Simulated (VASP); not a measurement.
# AgBr (Fm-3m) in VASP: notebook

AgBr is run at these levels: b88 exchange, pbe correlation; tasks: single point, relaxation of cell and atoms.

Program: VASP 6.6.1. These are calculated values, not measurements. Logs are shortened: lines on timing, memory, paths and dates and some standing lists are left out, and cuts for length are marked.

### 1 The cell of the first run

The structure is cubic, space group Fm-3m (No. 225). Conventional cell: a = 5.835 Å, b = 5.835 Å, c = 5.835 Å, α = 90.00°, β = 90.00°, γ = 90.00°. Ag (site symmetry m-3m) has 6 Br at 2.92 Å within 3.8 Å. Br (site symmetry m-3m) has 6 Ag at 2.92 Å within 3.8 Å.

### 2 Single point, b88 exchange, pbe correlation

Input file INCAR:

```
PREC     = Accurate       # precision mode
ENCUT    = 500            # plane-wave cutoff, eV
EDIFF    = 1E-6           # SCF threshold, eV
ISMEAR   = -1             # smearing method
SIGMA    = 0.05           # smearing width, eV
LREAL    = False          # projectors in reciprocal space
LASPH    = True           # aspherical terms in the spheres
NELM     = 120            # most SCF steps
ALGO     = Normal         # electronic algorithm
ISIF     = 2              # what is computed and relaxed
LWAVE    = False          # write WAVECAR
LCHARG   = False          # write CHGCAR
GGA      = LIBXC          # functional
LIBXC1   = GGA_X_B88    
LIBXC2   = GGA_C_PBE    
NBANDS   = 16             # bands
GGA_COMPAT= False
```

Input file KPOINTS:

```
regular mesh
0
Gamma
  8 8 8
```

Input file POSCAR:

```
AgBr
1.0
    0.0000000000      2.9176606443      2.9176606443
    2.9176606443      0.0000000000      2.9176606443
    2.9176606443      2.9176606443      0.0000000000
Ag Br
1 1
Direct
    0.0000000000      0.0000000000      0.0000000000
    0.5000000000      0.5000000000      0.5000000000
```

Potentials or basis: VASP PAW PBE potentials, release 64 (Ag, Br).

The run is started by

```console
cat potpaw_PBE.64/Ag/POTCAR potpaw_PBE.64/Br/POTCAR > POTCAR
mpirun -np 1 vasp_std > vasp.out
```

OUTCAR:

```text
PREC = Accurate
   ENCUT = 500
   EDIFF = 1E-6
   ISMEAR = -1
   LREAL = False
   LASPH = True
   NELM = 120
   ISIF = 2
   GGA = LIBXC

 ion  position               nearest neighbor table
   1  0.000  0.000  0.000-   2 2.92   2 2.92   2 2.92   2 2.92   2 2.92   2 2.92
   2  0.500  0.500  0.500-   1 2.92   1 2.92   1 2.92   1 2.92   1 2.92   1 2.92

  LATTYP: Found a face centered cubic cell.
 ALAT       =     5.8353212886

  Lattice vectors:

 A1 = (   0.0000000000,   2.9176606443,   2.9176606443)
 A2 = (   2.9176606443,   0.0000000000,   2.9176606443)
 A3 = (   2.9176606443,   2.9176606443,   0.0000000000)

Analysis of symmetry for initial positions (statically):
=====================================================================
 Subroutine PRICEL returns:
 Original cell was already a primitive cell.

 Routine SETGRP: Setting up the symmetry group for a
 face centered cubic supercell.

 Subroutine GETGRP returns: Found 48 space group operations
 (whereof 48 operations were pure point group operations)
 out of a pool of 48 trial point group operations.

The static configuration has the point symmetry O_h .

Analysis of symmetry for dynamics (positions and initial velocities):
=====================================================================
 Subroutine PRICEL returns:
 Original cell was already a primitive cell.

 Routine SETGRP: Setting up the symmetry group for a
 face centered cubic supercell.

 Subroutine GETGRP returns: Found 48 space group operations
 (whereof 48 operations were pure point group operations)
 out of a pool of 48 trial point group operations.

The dynamic configuration has the point symmetry O_h .

 Subroutine INISYM returns: Found 48 space group operations
 (whereof 48 operations are pure point group operations),
 and found     1 'primitive' translations

----------------------------------------------------------------------------------------

                                     Primitive cell

  volume of cell :      49.6746

  direct lattice vectors                    reciprocal lattice vectors
     0.000000000  2.917660644  2.917660644    -0.171370170  0.171370170  0.171370170
     2.917660644  0.000000000  2.917660644     0.171370170 -0.171370170  0.171370170
     2.917660644  2.917660644  0.000000000     0.171370170  0.171370170 -0.171370170

  length of vectors
     4.126195254  4.126195254  4.126195254     0.296821841  0.296821841  0.296821841

  position of ions in fractional coordinates (direct lattice)
     0.000000000  0.000000000  0.000000000
     0.500000000  0.500000000  0.500000000

  ion indices of the primitive-cell ions
   primitive index   ion index
                 1           1
                 2           2

----------------------------------------------------------------------------------------

 KPOINTS: regular mesh

Automatic generation of k-mesh.
 Grid dimensions read from file:
 generate k-points for:    8    8    8

 Generating k-lattice:

  Cartesian coordinates                     Fractional coordinates (reciprocal lattice)
    -0.021421271  0.021421271  0.021421271     0.125000000  0.000000000  0.000000000
     0.021421271 -0.021421271  0.021421271     0.000000000  0.125000000  0.000000000
     0.021421271  0.021421271 -0.021421271     0.000000000  0.000000000  0.125000000

  Length of vectors
     0.037102730  0.037102730  0.037102730

  Shift w.r.t. Gamma in fractional coordinates (k-lattice)
     0.000000000  0.000000000  0.000000000

 Subroutine IBZKPT returns following result:
 ===========================================

 Found     29 irreducible k-points:

 Following reciprocal coordinates:
            Coordinates               Weight
  0.000000  0.000000  0.000000      1.000000
  0.125000  0.000000  0.000000      8.000000
  0.250000  0.000000  0.000000      8.000000
  0.375000  0.000000  0.000000      8.000000
  0.500000  0.000000  0.000000      4.000000
  0.125000  0.125000  0.000000      6.000000
[... 16 lines left out ...]
  0.500000  0.250000  0.125000     48.000000
 -0.375000  0.250000  0.125000     24.000000
 [... further k-points ...]
   k-points           NKPTS =     29   k-points in BZ     NKDIM =     29   number of bands    NBANDS=     16
   number of dos      NEDOS =    301   number of ions     NIONS =      2
   total plane-waves  NPLWV =  27000
   dimension x,y,z NGX =    30 NGY =   30 NGZ =   30
   dimension x,y,z NGXF=    60 NGYF=   60 NGZF=   60
   ions per type =               1   1
   NGX,Y,Z   is equivalent  to a cutoff of  12.09, 12.09, 12.09 a.u.
   NGXF,Y,Z  is equivalent  to a cutoff of  24.17, 24.17, 24.17 a.u.
 SYSTEM =  unknown system
   PREC   = accura    normal or accurate (medium, high low for compatibility)
   ISTART =      0    job   : 0-new  1-cont  2-samecut
   ICHARG =      2    charge: 1-file 2-atom 10-const
   ISPIN  =      1    spin polarized calculation?
   LNONCOLLINEAR =      F non collinear calculations
   LSORBIT =      F    spin-orbit coupling
   LASPH  =      T    aspherical Exc in radial PAW
   ENCUT  =  500.0 eV  36.75 Ry    6.06 a.u.   7.52  7.52  7.52*2*pi/ulx,y,z
   NELM   =    120;   NELMIN=  2; NELMDL= -5     # of ELM steps
   EDIFF  = 0.1E-05   stopping-criterion for ELM
   LREAL  =      F    real-space projection
   EDIFFG = 0.1E-04   stopping-criterion for IOM
   NSW    =      0    number of steps for IOM
   IBRION =     -1    ionic relax: 0-MD 1-quasi-New 2-CG
   NFREE  =      0    steps in history (QN), initial steepest desc. (CG)
   ISIF   =      2    stress and relaxation
   ISYM   =      2    0-nonsym 1-usesym 2-fastsym
   POTIM  = 0.5000    time-step for ionic-motion
   TEBEG  =    0.0;   TEEND  =   0.0 temperature during run
   PSTRESS=    0.0 pullay stress
   NELECT =      18.0000    total number of electrons
   NUPDOWN=      -1.0000    fix difference up-down
   EMIN   =  10.00;   EMAX   =-10.00  energy-range for DOS
   EFERMI =   0.00;   METHOD = LEGACY
   ISMEAR =    -1;   SIGMA  =   0.05  broadening in eV -4-tet -1-fermi 0-gaus
   EFERMI_NEDOS =   21; number of points for ismear=-14 and -15
   IALGO  =     38    algorithm
   IMIX   =      4    mixing-type and parameters
     AMIX     =   0.40;   BMIX     =  1.00
     AMIX_MAG =   1.60;   BMIX_MAG =  1.00
  volume/ion in A,a.u.               =      24.84       167.61
  Fermi-wavevector in a.u.,A,eV,Ry     =   1.167134  2.205564 18.533895  1.362203
  Thomas-Fermi vector in A             =   2.303639
   LORBIT       =      0    0 simple, 1 ext, 2 COOP (PROOUT), +10 PAW based schemes
   GGA     = LIBXC    functional components
   LHFCALC =     F    Hartree Fock is set to
   AEXX    =    0.0000 exact exchange contribution
   IVDW    =     0    specifies the selected vdW correction
   LEPSILON=     F    determine dielectric tensor
   LRPA    =     F    only Hartree local field effects (RPA)
 non-spin polarized calculation
  energy-cutoff  :      500.00
  volume of cell :       49.67
 maximum number of plane-waves:      1283
   NGX = 15   NGY = 15   NGZ = 15

 number of electron      18.0000002 magnetization

 Free energy of the ion-electron system (eV)
  ---------------------------------------------------
  ext. energy  EPLUGINS =         0.00000000
  ---------------------------------------------------
  free energy    TOTEN  =        -4.70774047 eV

  energy without entropy =       -4.70772593  energy(sigma->0) =       -4.70773320

 E-fermi :   3.3946     XC(G=0):  -9.6429

 val. band max:        2.9725638705   @ k =   0.5000   0.0000   0.0000
 cond. band min:       3.6649025601   @ k =   0.0000   0.0000   0.0000
 fundamental gap:      0.6923386896
 Fermi energy:         3.3946488800

 k-point     1 :       0.0000    0.0000    0.0000
  band No.  band energies     occupation
      1     -11.8011      2.00000
      2       0.3733      2.00000
      3       0.3733      2.00000
      4       0.3752      2.00000
      5       0.3752      2.00000
      6       0.3752      2.00000
[... 8 lines left out ...]
     15      14.5686      0.00000
     16      14.5686      0.00000

 k-point     2 :       0.1250    0.0000    0.0000
  band No.  band energies     occupation
      1     -11.7486      2.00000
      2       0.0130      2.00000
      3       0.0130      2.00000
      4       0.0666      2.00000
      5       0.4128      2.00000
      6       0.4128      2.00000
[... 8 lines left out ...]
     15      13.8460      0.00000
     16      14.2272      0.00000

 k-point     3 :       0.2500    0.0000    0.0000
  band No.  band energies     occupation
      1     -11.6170      2.00000
      2      -0.8561      2.00000
      3      -0.4626      2.00000
      4      -0.4626      2.00000
      5       0.5063      2.00000
      6       0.5063      2.00000
[... 8 lines left out ...]
     15      14.3155      0.00000
     16      14.3155      0.00000

 k-point     4 :       0.3750    0.0000    0.0000
  band No.  band energies     occupation
      1     -11.4775      2.00000
      2      -1.6105      2.00000
      3      -0.7832      2.00000
      4      -0.7832      2.00000
      5       0.6028      2.00000
      6       0.6028      2.00000
[... 8 lines left out ...]
     15      15.3579      0.00000
     16      15.3579      0.00000
[... 324 lines left out ...]
 k-point    22 :       0.3750    0.2500    0.1250
  band No.  band energies     occupation
      1     -11.5340      2.00000
      2      -1.2340      2.00000
      3      -0.5160      2.00000
      4      -0.1491      2.00000
      5       0.4644      2.00000
      6       0.5835      2.00000
[... 8 lines left out ...]
     15      16.3192      0.00000
     16      16.8277      0.00000

 k-point    23 :       0.5000    0.2500    0.1250
  band No.  band energies     occupation
      1     -11.4324      2.00000
      2      -1.4261      2.00000
      3      -0.7801      2.00000
      4      -0.5079      2.00000
      5       0.5445      2.00000
      6       0.6479      2.00000
[... 8 lines left out ...]
     15      16.6100      0.00000
     16      16.8484      0.00000

 k-point    24 :      -0.3750    0.2500    0.1250
  band No.  band energies     occupation
      1     -11.3892      2.00000
      2      -1.4836      2.00000
      3      -0.7962      2.00000
      4      -0.7797      2.00000
      5       0.6000      2.00000
      6       0.6512      2.00000
[... 8 lines left out ...]
     15      15.4319      0.00000
     16      17.1586      0.00000

 [... further k-points ...]

------------------------ aborting loop because EDIFF is reached ----------------------------------------

  FORCE on cell =-STRESS in cart. coord.  units (eV):
  Direction    XX          YY          ZZ          XY          YZ          ZX
  --------------------------------------------------------------------------------------
  -------------------------------------------------------------------------------------
  Total       -0.0252995     -0.0252995     -0.0252995      0.0000000      0.0000000     -0.0000000
  in kB       -0.8159959     -0.8159959     -0.8159959      0.0000000      0.0000000     -0.0000000
  external PRESSURE =      -0.8159959 kB  Pullay stress =       0.0000000 kB

 VOLUME and BASIS-vectors are now :
 -----------------------------------------------------------------------------
  energy-cutoff  :      500.00
  volume of cell :       49.67
      direct lattice vectors                 reciprocal lattice vectors
     0.000000000  2.917660644  2.917660644    -0.171370170  0.171370170  0.171370170
     2.917660644  0.000000000  2.917660644     0.171370170 -0.171370170  0.171370170
     2.917660644  2.917660644  0.000000000     0.171370170  0.171370170 -0.171370170

 POSITION                                       TOTAL-FORCE (eV/Angst)
 -----------------------------------------------------------------------------------
      0.00000      0.00000      0.00000         0.000000     -0.000000     -0.000000
      2.91766      2.91766      2.91766        -0.000000      0.000000      0.000000
 -----------------------------------------------------------------------------------
    total drift:                               -0.000000      0.000000      0.000000

  FREE ENERGIE OF THE ION-ELECTRON SYSTEM (eV)
  ---------------------------------------------------
  free  energy   TOTEN  =        -4.7077404659 eV

  energy  without entropy=       -4.7077259298  energy(sigma->0) =       -4.70773320
```

Run time: 18 s. Hardware: 1 thread of AMD EPYC 7R43 (Zen 3), shared host; peak memory 0.15 GiB.

Results:

- Free energy: -4.7077 eV
- Pressure: -0.1 GPa
- Band gap on the k mesh: 0.69 eV (least direct gap 2.45 eV)

Levels at points of the mesh, in eV from the valence-band top:
```
           k point  band 6  band 7  band 8  band 9  band 10  band 11  band 12  band 13
(0.00, 0.00, 0.00)   -2.60   -1.75   -1.75   -1.75     0.69     9.94     9.94     9.94
(0.50, 0.00, 0.00)   -2.33   -2.01    0.00    0.00     3.89     6.30     6.87     6.87
(0.50, 0.50, 0.00)   -2.46   -2.24   -2.24   -2.17     1.71     7.16     8.88    10.82
```

Caveat: semilocal functionals underestimate gaps, and a narrow one can read as zero; the PAW data sets were made with another functional, which shifts forces and pressure a little.

### 3 Relaxation of cell and atoms, b88 exchange, pbe correlation

This run uses another cell than the first one, of 23.64 Å³/atom.

Input file INCAR:

```
SYSTEM = AgBr
  PREC = Accurate
  ENCUT = 500
  EDIFF = 1E-7
  ISMEAR = -1
  SIGMA = 0.05
  LREAL = .False.
  LASPH = .True.
  NELM = 120
  ALGO = Normal
  ISIF = 3
  LWAVE = .False.
  LCHARG = .False.
  GGA = LIBXC
  LIBXC1 = GGA_X_B88
  LIBXC2 = GGA_C_PBE
  IBRION = 2
  NSW = 60
  EDIFFG = -0.01
  GGA_COMPAT = .False.
  NELMIN = 4
```

Input file KPOINTS:

```
regular mesh
0
Gamma
  8 8 8
  0 0 0
```

Input file POSCAR:

```
AgBr
1.0
    0.0000000000      2.8701500000      2.8701500000
    2.8701500000      0.0000000000      2.8701500000
    2.8701500000      2.8701500000      0.0000000000
Ag Br
1 1
Direct
    0.0000000000      0.0000000000      0.0000000000
    0.5000000000      0.5000000000      0.5000000000
```

Potentials or basis: VASP PAW PBE potentials, release 64 (Ag, Br).

The run is started by

```console
cat potpaw_PBE.64/Ag/POTCAR potpaw_PBE.64/Br/POTCAR > POTCAR
mpirun -np 1 vasp_std > vasp.out
```

Wall time 35 s (1 thread of AMD EPYC 7R43 (Zen 3), shared host); peak memory 0.15 GiB.

The run converged. Its results:

```yaml
Free_energy: -4.7074 eV
Relaxed_volume: 24.79 Å³/atom
Relaxed_cell: a = 4.123 Å, b = 4.123 Å, c = 4.123 Å, α = 60.00°, β = 60.00°, γ = 60.00°
Space_group_after_relaxing_to_0.1_Å: Fm-3m (No. 225)
Energy_gained_by_relaxing: 7.1 meV/atom
Ionic_steps: 3
Pressure_after_relaxing: 0.0 GPa
Band_gap_on_the_k_mesh: 0.69 eV (least direct gap 2.45 eV)
```

The path:
| step | energy change (eV) | largest force (eV/Å) | pressure (GPa) | volume (Å³) |
| --- | --- | --- | --- | --- |
| 1 | 0.0000 | 0.0000 | 2.08 | 47.29 |
| 2 | -0.0141 | 0.0000 | 0.12 | 49.42 |
| 3 | -0.0141 | 0.0000 | 0.00 | 49.58 |

Final structure:
```yaml
crystal:
  lattice:
    - [0.00000, 2.91574, 2.91574]
    - [2.91574, 0.00000, 2.91574]
    - [2.91574, 2.91574, 0.00000]
  atoms:
    - { symbol: Ag, position: [0.00000, 0.00000, 0.00000] }
    - { symbol: Br, position: [0.50000, 0.50000, 0.50000] }
```

Levels at points of the mesh, in eV from the valence-band top:
| k point | band 6 | band 7 | band 8 | band 9 | band 10 | band 11 | band 12 | band 13 |
| --- | --- | --- | --- | --- | --- | --- | --- | --- |
| (0.00, 0.00, 0.00) | -2.60 | -1.76 | -1.76 | -1.76 | 0.69 | 9.94 | 9.94 | 9.94 |
| (0.50, 0.00, 0.00) | -2.33 | -2.01 | 0.00 | 0.00 | 3.88 | 6.31 | 6.87 | 6.87 |
| (0.50, 0.50, 0.00) | -2.46 | -2.24 | -2.24 | -2.17 | 1.70 | 7.16 | 8.89 | 10.83 |

Caveat: semilocal functionals underestimate gaps, and a narrow one can read as zero; the PAW data sets were made with another functional, which shifts forces and pressure a little.
